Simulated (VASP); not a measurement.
Set up this calculation in VASP 6.6.1, as the native input.

```yaml
Task: G0W0 quasiparticle levels
Functional: PBEsol
Potentials_or_basis: VASP PAW PBE potentials, release 64 (Be_GW, Zn_GW, Se_GW)
Cutoff: 500 eV
k_mesh: 6 × 6 × 2
Occupations: gaussian, width 0.01 eV
Spin: no spin polarisation
Dipole_correction: no
GW_scheme: G0W0
GW_iterations: 1
Cutoff_of_the_response_function: 60
Frequency_points: 48
Empty_bands: 30
Further_INCAR_settings: ALGO = EVGW0; EDIFF = 1e-08; NBANDS = 43
```

The system is BeZnSe2.

```
Be Zn Se
1.0
     3.81868    0.00000    0.00000
    -1.90934    3.30707    0.00000
     0.00000    0.00000    6.32189
Be Zn Se
1 1 2
Cartesian
  0.0000 2.2047 0.0054
  1.9093 1.1024 3.1924
  0.0000 2.2047 2.2365
  1.9093 1.1024 5.6290
```

These files were run (other wordings do the same):

POSCAR

```
BeZnSe2
1.0
    3.8186806976      0.0000000000      0.0000000000
   -1.9093403488      3.3070744931      0.0000000000
    0.0000000000      0.0000000000      6.3218915465
Be Zn Se
1 1 2
Direct
    0.3333333333      0.6666666667      0.0008585441
    0.6666666667      0.3333333333      0.5049777125
    0.3333333333      0.6666666667      0.3537631871
    0.6666666667      0.3333333333      0.8904005564
```

INCAR.step1

```
  PREC = Accurate
  ENCUT = 500
  EDIFF = 1E-8
  ISMEAR = 0
  SIGMA = 0.01
  LREAL = False
  LASPH = True
  NELM = 60
  ALGO = Normal
  LWAVE = True
  LCHARG = False
  GGA = PS
```

INCAR.step2

```
  PREC = Accurate
  ENCUT = 500
  EDIFF = 1E-8
  ISMEAR = 0
  SIGMA = 0.01
  LREAL = False
  LASPH = True
  NELM = 1
  ALGO = Exact
  LWAVE = True
  LCHARG = False
  GGA = PS
  NBANDS = 43
  LOPTICS = True
  ISTART = 1
```

INCAR.step3

```
  PREC = Accurate
  ENCUT = 500
  EDIFF = 1E-8
  ISMEAR = 0
  SIGMA = 0.01
  LREAL = False
  LASPH = True
  ALGO = EVGW0
  LWAVE = False
  LCHARG = False
  GGA = PS
  NELMGW = 1
  NBANDS = 43
  ENCUTGW = 60
  NOMEGA = 48
  PRECFOCK = Fast
  ISTART = 1
  NBANDSGW = 21
```

KPOINTS

```
Automatic mesh
0
Gamma
  6 6 2
```

Potentials or basis: VASP PAW PBE potentials, release 64 (Be_GW, Zn_GW, Se_GW).

Command:

```sh
$ cat potpaw_PBE.64/Be_GW/POTCAR potpaw_PBE.64/Zn_GW/POTCAR potpaw_PBE.64/Se_GW/POTCAR > POTCAR
$ cp INCAR.step1 INCAR
$ mpirun -np 1 vasp_std > vasp.out
$ cp INCAR.step2 INCAR
$ mpirun -np 1 vasp_std > vasp.out
$ cp INCAR.step3 INCAR
$ mpirun -np 1 vasp_std > vasp.out
```

It gave:

```yaml
Quasiparticle_gap: 3.51 eV
Least_direct_quasiparticle_gap: 3.51 eV
Band_gap_of_the_starting_levels_on_the_mesh: 2.12 eV
Least_direct_gap_of_the_starting_levels_on_the_mesh: 2.12 eV
```

Caveat: the k points lie up to 0.50 Å⁻¹ apart; bands, screening cutoff and mesh are small and nothing is extrapolated, so the quasiparticle values aren't converged.

Run time: 7.8 min on 1 thread of Intel(R) Xeon(R) Platinum 8488C (Sapphire Rapids), on a shared host, peak memory 1.5 GiB.
